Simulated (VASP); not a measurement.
# InWSe3 (P6_3/mmc) in VASP: further runs

Runs on InWSe3. Level: PBE. Tasks: relaxation of cell and atoms, single point.

Program: VASP 6.6.1. These are calculated values, not measurements. Logs are shortened: lines on timing, memory, paths and dates and some standing lists are left out, and cuts for length are marked.

**1. The cell of the first run**

The structure is hexagonal, space group P6_3/mmc (No. 194). Conventional cell: a = 6.840 Å, b = 6.840 Å, c = 5.729 Å, α = 90.00°, β = 90.00°, γ = 120.00°. In (site symmetry -6m2) has 12 Se at 3.42 to 3.56 Å and 6 W at 4.20 Å within 4.5 Å. Within 3.1 Å of W (site symmetry -3m) lie 6 Se at 2.32 Å and 2 W at 2.86 Å. Se (site symmetry mm2) has 2 W at 2.32 Å within 3.1 Å.

**2. Relaxation of cell and atoms, PBE**

INCAR

```
SYSTEM = InWSe3
ALGO = Normal
EDIFF = 1E-6
EDIFFG = -0.04
ENCUT = 600
GGA = PE
IBRION = 2
ISIF = 3
ISMEAR = 0
LASPH = .True.
LCHARG = .False.
LREAL = .False.
LWAVE = .False.
NELM = 100
NSW = 90
PREC = Accurate
SIGMA = 0.1
```

KPOINTS

```
k-points
0
Gamma
  3 3 4
  0 0 0
```

POSCAR

```
InWSe3
1.0
    6.8404927700      0.0000000000      0.0000000000
   -3.4202463900      5.9240405200      0.0000000000
    0.0000000000      0.0000000000      5.7288259700
In W Se
2 2 6
Direct
    0.3333333300      0.6666666700      0.7500000000
    0.6666666700      0.3333333300      0.2500000000
    0.0000000000      0.0000000000      0.0000000000
    0.0000000000      0.0000000000      0.5000000000
    0.1545000000      0.8455000000      0.2500000000
    0.3090000000      0.1545000000      0.7500000000
    0.1545000000      0.3090000000      0.2500000000
    0.8455000000      0.1545000000      0.7500000000
    0.6910000000      0.8455000000      0.2500000000
    0.8455000000      0.6910000000      0.7500000000
```

Potentials or basis: VASP PAW PBE potentials, release 64 (In_d, W_sv, Se).

On the command line:

```
$ cat potpaw_PBE.64/In_d/POTCAR potpaw_PBE.64/W_sv/POTCAR potpaw_PBE.64/Se/POTCAR > POTCAR
$ mpirun -np 1 vasp_std > vasp.out
```

OUTCAR:

```text
SYSTEM = InWSe3
   EDIFF = 1E-6
   EDIFFG = -0.04
   ENCUT = 600
   GGA = PE
   IBRION = 2
   ISIF = 3
   ISMEAR = 0
   LASPH = .True.
   LREAL = .False.
   NELM = 100
   NSW = 90
   PREC = Accurate

 ion  position               nearest neighbor table
   1  0.333  0.667  0.750-
   2  0.667  0.333  0.250-
   3  0.000  0.000  0.000-   6 2.32   9 2.32   8 2.32   5 2.32   7 2.32  10 2.32   4 2.86   4 2.86

   4  0.000  0.000  0.500-   6 2.32   9 2.32   8 2.32   5 2.32   7 2.32  10 2.32   3 2.86   3 2.86

   5  0.154  0.846  0.250-   3 2.32   4 2.32
   6  0.309  0.154  0.750-   3 2.32   4 2.32
   7  0.154  0.309  0.250-   3 2.32   4 2.32
   8  0.846  0.154  0.750-   3 2.32   4 2.32
   9  0.691  0.846  0.250-   3 2.32   4 2.32
  10  0.846  0.691  0.750-   3 2.32   4 2.32

  LATTYP: Found a hexagonal cell.
 ALAT       =     6.8404927700
 C/A-ratio  =     0.8374873218

  Lattice vectors:

 A1 = (   6.8404927700,   0.0000000000,   0.0000000000)
 A2 = (  -3.4202463900,   5.9240405200,   0.0000000000)
 A3 = (   0.0000000000,   0.0000000000,   5.7288259700)

Analysis of symmetry for initial positions (statically):
=====================================================================
 Subroutine PRICEL returns:
 Original cell was already a primitive cell.

 Routine SETGRP: Setting up the symmetry group for a
 hexagonal supercell.

 Subroutine GETGRP returns: Found 24 space group operations
 (whereof 12 operations were pure point group operations)
 out of a pool of 24 trial point group operations.

The static configuration has the point symmetry D_3d.
 The point group associated with its full space group is D_6h.

Analysis of symmetry for dynamics (positions and initial velocities):
=====================================================================
 Subroutine PRICEL returns:
 Original cell was already a primitive cell.

 Routine SETGRP: Setting up the symmetry group for a
 hexagonal supercell.

 Subroutine GETGRP returns: Found 24 space group operations
 (whereof 12 operations were pure point group operations)
 out of a pool of 24 trial point group operations.

The dynamic configuration has the point symmetry D_3d.
 The point group associated with its full space group is D_6h.

 Subroutine INISYM returns: Found 24 space group operations
 (whereof 12 operations are pure point group operations),
 and found     1 'primitive' translations

----------------------------------------------------------------------------------------

                                     Primitive cell

  volume of cell :     232.1513

  direct lattice vectors                    reciprocal lattice vectors
     6.840492770  0.000000000  0.000000000     0.146188299  0.084401854  0.000000000
    -3.420246390  5.924040520  0.000000000     0.000000000  0.168803707  0.000000000
     0.000000000  0.000000000  5.728825970     0.000000000  0.000000000  0.174555835

  length of vectors
     6.840492770  6.840492778  5.728825970     0.168803707  0.168803707  0.174555835

  position of ions in fractional coordinates (direct lattice)
     0.333333330  0.666666670  0.750000000
     0.666666670  0.333333330  0.250000000
     0.000000000  0.000000000  0.000000000
     0.000000000  0.000000000  0.500000000
     0.154500000  0.845500000  0.250000000
     0.309000000  0.154500000  0.750000000
     0.154500000  0.309000000  0.250000000
     0.845500000  0.154500000  0.750000000
     0.691000000  0.845500000  0.250000000
     0.845500000  0.691000000  0.750000000

  ion indices of the primitive-cell ions
   primitive index   ion index
                 1           1
                 2           2
                 3           3
                 4           4
                 5           5
                 6           6
                 7           7
                 8           8
                 9           9
                10          10

----------------------------------------------------------------------------------------

 KPOINTS: k-points

Automatic generation of k-mesh.
 Grid dimensions read from file:
 generate k-points for:    3    3    4

 Generating k-lattice:

  Cartesian coordinates                     Fractional coordinates (reciprocal lattice)
     0.048729433  0.028133951  0.000000000     0.333333333  0.000000000  0.000000000
     0.000000000  0.056267902  0.000000000     0.000000000  0.333333333  0.000000000
     0.000000000  0.000000000  0.043638959     0.000000000  0.000000000  0.250000000

  Length of vectors
     0.056267902  0.056267902  0.043638959

  Shift w.r.t. Gamma in fractional coordinates (k-lattice)
     0.000000000  0.000000000  0.000000000

 Subroutine IBZKPT returns following result:
 ===========================================

 Found      9 irreducible k-points:

 Following reciprocal coordinates:
            Coordinates               Weight
  0.000000  0.000000  0.000000      1.000000
  0.333333 -0.000000  0.000000      6.000000
  0.333333  0.333333  0.000000      2.000000
  0.000000  0.000000  0.250000      2.000000
  0.333333 -0.000000  0.250000     12.000000
  0.333333  0.333333  0.250000      4.000000
  0.000000  0.000000  0.500000      1.000000
  0.333333 -0.000000  0.500000      6.000000
  0.333333  0.333333  0.500000      2.000000
   k-points           NKPTS =      9   k-points in BZ     NKDIM =      9   number of bands    NBANDS=     54
   number of dos      NEDOS =    301   number of ions     NIONS =     10
   total plane-waves  NPLWV = 150528
   dimension x,y,z NGX =    56 NGY =   56 NGZ =   48
   dimension x,y,z NGXF=   112 NGYF=  112 NGZF=   96
   ions per type =               2   2   6
   NGX,Y,Z   is equivalent  to a cutoff of  13.61, 13.61, 13.93 a.u.
   NGXF,Y,Z  is equivalent  to a cutoff of  27.22, 27.22, 27.86 a.u.
 SYSTEM =  InWSe3
   PREC   = accura    normal or accurate (medium, high low for compatibility)
   ISTART =      0    job   : 0-new  1-cont  2-samecut
   ICHARG =      2    charge: 1-file 2-atom 10-const
   ISPIN  =      1    spin polarized calculation?
   LNONCOLLINEAR =      F non collinear calculations
   LSORBIT =      F    spin-orbit coupling
   LASPH  =      T    aspherical Exc in radial PAW
   ENCUT  =  600.0 eV  44.10 Ry    6.64 a.u.  13.66 13.66 11.44*2*pi/ulx,y,z
   NELM   =    100;   NELMIN=  2; NELMDL= -5     # of ELM steps
   EDIFF  = 0.1E-05   stopping-criterion for ELM
   LREAL  =      F    real-space projection
   EDIFFG = -.4E-01   stopping-criterion for IOM
   NSW    =     90    number of steps for IOM
   IBRION =      2    ionic relax: 0-MD 1-quasi-New 2-CG
   NFREE  =      1    steps in history (QN), initial steepest desc. (CG)
   ISIF   =      3    stress and relaxation
   ISYM   =      2    0-nonsym 1-usesym 2-fastsym
   POTIM  = 0.5000    time-step for ionic-motion
   TEBEG  =    0.0;   TEEND  =   0.0 temperature during run
   PSTRESS=    0.0 pullay stress
   NELECT =      90.0000    total number of electrons
   NUPDOWN=      -1.0000    fix difference up-down
   EMIN   =  10.00;   EMAX   =-10.00  energy-range for DOS
   EFERMI =   0.00;   METHOD = LEGACY
   ISMEAR =     0;   SIGMA  =   0.10  broadening in eV -4-tet -1-fermi 0-gaus
   EFERMI_NEDOS =   21; number of points for ismear=-14 and -15
   IALGO  =     38    algorithm
   IMIX   =      4    mixing-type and parameters
     AMIX     =   0.40;   BMIX     =  1.00
     AMIX_MAG =   1.60;   BMIX_MAG =  1.00
  volume/ion in A,a.u.               =      23.22       156.66
  Fermi-wavevector in a.u.,A,eV,Ry     =   1.193710  2.255784 19.387518  1.424942
  Thomas-Fermi vector in A             =   2.329717
   LORBIT       =      0    0 simple, 1 ext, 2 COOP (PROOUT), +10 PAW based schemes
   GGA     = PE    functional components
   LHFCALC =     F    Hartree Fock is set to
   AEXX    =    0.0000 exact exchange contribution
   IVDW    =     0    specifies the selected vdW correction
   LEPSILON=     F    determine dielectric tensor
   LRPA    =     F    only Hartree local field effects (RPA)
 conjugate gradient relaxation of ions
 non-spin polarized calculation
 Gauss-broadening in eV      SIGMA  =   0.10
  energy-cutoff  :      600.00
  volume of cell :      232.15
 maximum number of plane-waves:      7774
 NGX is ok and might be reduce to    54
   NGX = 27   NGY = 27   NGZ = 23

--------------------------------------- Ionic step        1  -------------------------------------------

 number of electron      89.9999997 magnetization

 Free energy of the ion-electron system (eV)
  ---------------------------------------------------
  ext. energy  EPLUGINS =         0.00000000
  ---------------------------------------------------
  free energy    TOTEN  =       -49.11972868 eV

  energy without entropy =      -49.09299446  energy(sigma->0) =      -49.10636157

------------------------ aborting loop because EDIFF is reached ----------------------------------------

  FORCE on cell =-STRESS in cart. coord.  units (eV):
  Direction    XX          YY          ZZ          XY          YZ          ZX
  --------------------------------------------------------------------------------------
  -------------------------------------------------------------------------------------
  Total       34.4396495     34.4396495     41.6847090     -0.0000000      0.0000000      0.0000000
  in kB      237.6830800    237.6830806    287.6844038     -0.0000002      0.0000000      0.0000000
  external PRESSURE =     254.3501881 kB  Pullay stress =       0.0000000 kB
[... 113 lines left out ...]
  FREE ENERGIE OF THE ION-ELECTRON SYSTEM (eV)
  ---------------------------------------------------
  free  energy   TOTEN  =       -53.5778028735 eV

  energy  without entropy=      -53.5233388910  energy(sigma->0) =      -53.55057088

 E-fermi :   4.8347     XC(G=0):  -9.8270

 val. band max:        4.8124325262   @ k =   0.0000   0.0000   0.5000
 cond. band min:       4.8838702777   @ k =   0.3333  -0.0000   0.5000
 fundamental gap:      0.0714377515
 Fermi energy:         4.8347394760

 k-point     1 :       0.0000    0.0000    0.0000
  band No.  band energies     occupation
      1     -70.1515      2.00000
      2     -70.0720      2.00000
      3     -34.8492      2.00000
      4     -34.3817      2.00000
      5     -34.3817      2.00000
      6     -34.2458      2.00000
[... 502 lines left out ...]
     53       8.0184      0.00000
     54       8.0184      0.00000

[... ionic steps 4 to 11 ...]

--------------------------------------- Ionic step       12  -------------------------------------------

 number of electron      89.9999991 magnetization

------------------------ aborting loop because EDIFF is reached ----------------------------------------

  FORCE on cell =-STRESS in cart. coord.  units (eV):
  Direction    XX          YY          ZZ          XY          YZ          ZX
  --------------------------------------------------------------------------------------
  -------------------------------------------------------------------------------------
  Total       -0.0866946     -0.0866946      0.3781595      0.0000000      0.0000000      0.0000000
  in kB       -0.5356936     -0.5356936      2.3366805      0.0000000      0.0000000      0.0000000
  external PRESSURE =       0.4217645 kB  Pullay stress =       0.0000000 kB
[... 73 lines left out ...]
  energy  without entropy=      -53.8921960489  energy(sigma->0) =      -53.89969116

--------------------------------------- Ionic step       14  -------------------------------------------

 number of electron      90.0000000 magnetization

 Free energy of the ion-electron system (eV)
  ---------------------------------------------------
  ext. energy  EPLUGINS =         0.00000000
  ---------------------------------------------------
  free energy    TOTEN  =       -53.90918585 eV

  energy without entropy =      -53.89446356  energy(sigma->0) =      -53.90182471

 E-fermi :   4.6602     XC(G=0):  -9.6744

 val. band max:        4.5917166173   @ k =   0.0000   0.0000   0.5000
 cond. band min:       4.7023905636   @ k =   0.0000   0.0000   0.5000
 fundamental gap:      0.1106739463
 Fermi energy:         4.6602451351

 k-point     1 :       0.0000    0.0000    0.0000
  band No.  band energies     occupation
      1     -70.5136      2.00000
      2     -70.4804      2.00000
      3     -34.9424      2.00000
      4     -34.7139      2.00000
      5     -34.7139      2.00000
      6     -34.6419      2.00000
[... 539 lines left out ...]
  FREE ENERGIE OF THE ION-ELECTRON SYSTEM (eV)
  ---------------------------------------------------
  free  energy   TOTEN  =       -53.9091858479 eV

  energy  without entropy=      -53.8944635639  energy(sigma->0) =      -53.90182471

 reached required accuracy - stopping structural energy minimisation
```

Run time: 22 min. Hardware: 1 thread of Intel Xeon 6975P-C (Granite Rapids), shared host; peak memory 0.51 GiB.

Results:

* Free energy: -53.9092 eV
* Relaxed volume: 25.62 Å³/atom
* Relaxed cell: a = 7.183 Å, b = 7.183 Å, c = 5.733 Å, α = 90.00°, β = 90.00°, γ = 120.00°
* Space group after relaxing (to 0.05 Å): P6_3/mmc (No. 194)
* Energy gained by relaxing: 478.9 meV/atom
* Ionic steps: 14
* Pressure after relaxing: 0.0 GPa
* Largest force after relaxing: 0.016 eV/Å
* Band gap on the k mesh: zero (band 45 reaches 5.34 eV, above the bottom of band 46 at 4.27 eV)

Forces in eV/Å, atoms in the order of the input:
```
In   0.000  0.000  0.000
In   0.000  0.000  0.000
W    0.000  0.000  0.000
W    0.000  0.000  0.000
Se   0.014 -0.008  0.000
Se   0.014  0.008  0.000
Se   0.000  0.016  0.000
Se  -0.014  0.008  0.000
Se  -0.014 -0.008  0.000
Se   0.000 -0.016  0.000
```

Step by step:
```
step  energy change (eV)  largest force (eV/Å)  pressure (GPa)  volume (Å³)
   1              0.0000                6.0764           25.44       232.15
   2              4.1333                2.9931          -12.53       379.19
   3             -4.4581                0.3211           -2.88       279.09
   4             -4.5352                0.0392           -1.37       274.20
   5             -4.5470                0.2664           -0.39       271.35
   6             -4.5462                0.1986           -0.68       272.17
   7             -4.6053                0.2257           -0.68       269.96
   8             -4.7689                0.0855           -0.55       263.17
   9             -4.3657                0.4121            0.68       248.93
  10             -4.7803                0.0031           -0.49       261.30
  11             -4.7774                0.2436            0.79       256.60
  12             -4.7836                0.1004            0.04       259.29
  13             -4.7875                0.0680            0.03       258.06
  14             -4.7895                0.0164            0.02       256.17
```

Final structure:
```xyz
10
Lattice="7.1831 0.0000 0.0000 -3.5916 6.2208 0.0000 0.0000 0.0000 5.7328" Properties=species:S:1:pos:R:3 pbc="T T T"
In    0.0000    4.1472    4.2996
In    3.5916    2.0736    1.4332
W     0.0000    0.0000    0.0000
W     0.0000    0.0000    2.8664
Se   -1.7561    5.1611    1.4332
Se    1.8355    1.0597    4.2996
Se    0.0000    2.1194    1.4332
Se    5.3477    1.0597    4.2996
Se    1.7561    5.1611    1.4332
Se    3.5916    4.1014    4.2996
```

Caveat: spin-orbit coupling is left out, which moves the levels of the heavy elements.

(Part 1 of 2 ends here.)
